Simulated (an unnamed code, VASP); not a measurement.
# Fe: VASP beside the unnamed code

```
Fe
1.0
    -1.37957    1.37957    1.37957
     1.37957   -1.37957    1.37957
     1.37957    1.37957   -1.37957
Fe
1
Cartesian
  0.0000 0.0000 0.0000
```

Alike in both runs: functional PBE; k mesh 10 × 10 × 10; occupations gaussian, width 0.1 eV; no spin polarisation.

The unnamed code relaxed the structure, and its values are those at the end. VASP's run is a single point on that final structure, the one shown.

```csv
,VASP,unnamed code
version,VASP 6.6.1,unnamed code
potentials or method,"VASP PAW PBE potentials, release 64 (Fe)","scalar-relativistic, plane waves, PAW"
plane-wave cutoff (eV),600,420
valence electrons in the cell,8,16
```

```tsv
	VASP	unnamed code	unnamed code less VASP
gap on the k mesh at the Fermi level (eV)	none	none	-
pressure (GPa)	-0.7	-0.1	+0.63
```

A gap of «none» marks a metal or a gap that the smearing closes. VASP's potentials hold 8 valence electrons a cell and the unnamed code's 16, so a difference there can come from the potentials and not from the codes.

Cost of the runs:

- unnamed code: 5.9 s of wall time on 1 thread of an Intel Xeon at 2.7 GHz, started by `dft run input.yaml --threads 1 --pin off --max-ram 3072MiB --backend cpu --events-out ev --progress --plain --runs-dir out`.

Each time is that of a single run on a shared host, so it is rough. The unnamed code's time covers its whole relaxation, of 5 steps. The unnamed code was a development build.
